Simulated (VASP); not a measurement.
The system is Ca4Au.

```
CELL_PARAMETERS angstrom
-3.21590 3.21590 3.21590
3.21590 -3.21590 3.21590
3.21590 3.21590 -3.21590
ATOMIC_POSITIONS crystal
Ca 0.00000 0.63058 0.00000
Ca 0.36942 0.36942 0.36942
Ca 0.00000 0.00000 0.63058
Ca 0.63058 0.00000 0.00000
Au 0.00000 0.00000 0.00000
```

The cell was generated, and may not be a known phase.

```yaml
Program: VASP 6.6.1
Task: relaxation of cell and atoms
Functional: PBE
Potentials_or_basis: VASP PAW PBE potentials, release 64 (Ca_sv, Au)
Cutoff: 600 eV
k_mesh: 4 × 4 × 4
Occupations: gaussian, width 0.1 eV
Spin: no spin polarisation
```

At the start: pressure 51.3 GPa; volume 26.61 Å³/atom.

Question: How do energy, volume and symmetry change on relaxing?

Answer: Over 21 steps the energy falls by 3051.6 meV/atom and the volume is 36.65 Å³/atom (+37.7 %); space group I-43m (No. 217, to 0.1 Å) before, Im-3m (No. 229, to 0.1 Å).

The path:
```tsv
step	energy change (eV)	largest force (eV/Å)	pressure (GPa)	volume (Å³)
1	0.0000	14.3440	51.34	133.04
2	-11.2199	0.0507	-3.62	373.97
3	-14.7982	0.0902	-2.01	225.33
4	-14.8360	0.1441	-1.72	221.66
5	-14.8845	0.3925	-0.44	209.05
6	-14.8866	0.3510	-0.65	210.81
7	-14.9235	0.3746	-0.41	206.56
8	-15.0002	0.4449	0.45	194.16
9	-14.9644	0.5712	2.93	170.86
10	-15.0156	0.5064	1.27	184.98
11	-15.0384	0.4771	1.20	184.40
12	-15.0987	0.3961	1.05	182.68
13	-15.1852	0.2517	0.92	179.26
14	-15.2058	0.0607	1.58	172.54
15	-15.2250	0.0926	1.12	175.52
16	-15.2485	0.0823	0.35	181.05
17	-15.2509	0.0769	0.03	183.66
18	-15.2509	0.0772	0.05	183.50
19	-15.2520	0.0722	0.04	183.47
20	-15.2547	0.0569	0.03	183.39
21	-15.2582	0.0266	0.03	183.23
```

Final structure:
```yaml
crystal:
  lattice:
    - [-3.57806, 3.57806, 3.57806]
    - [3.57806, -3.57806, 3.57806]
    - [3.57806, 3.57806, -3.57806]
  atoms:
    - { symbol: Ca, position: [0.00000, 0.50298, 0.00000] }
    - { symbol: Ca, position: [0.49702, 0.49702, 0.49702] }
    - { symbol: Ca, position: [0.00000, 0.00000, 0.50298] }
    - { symbol: Ca, position: [0.50298, 0.00000, 0.00000] }
    - { symbol: Au, position: [0.00000, 0.00000, 0.00000] }
```

Caveat: the volume moved by over 15 % at a fixed basis, so the end points are rough.

Timing: the PBE cell relaxation behind this (5 atoms in its input) took 20 min of wall time on one MPI rank of Intel Xeon 8259CL. The command was `mpirun -np 1 vasp_std > vasp.out`. The host was shared with other jobs.
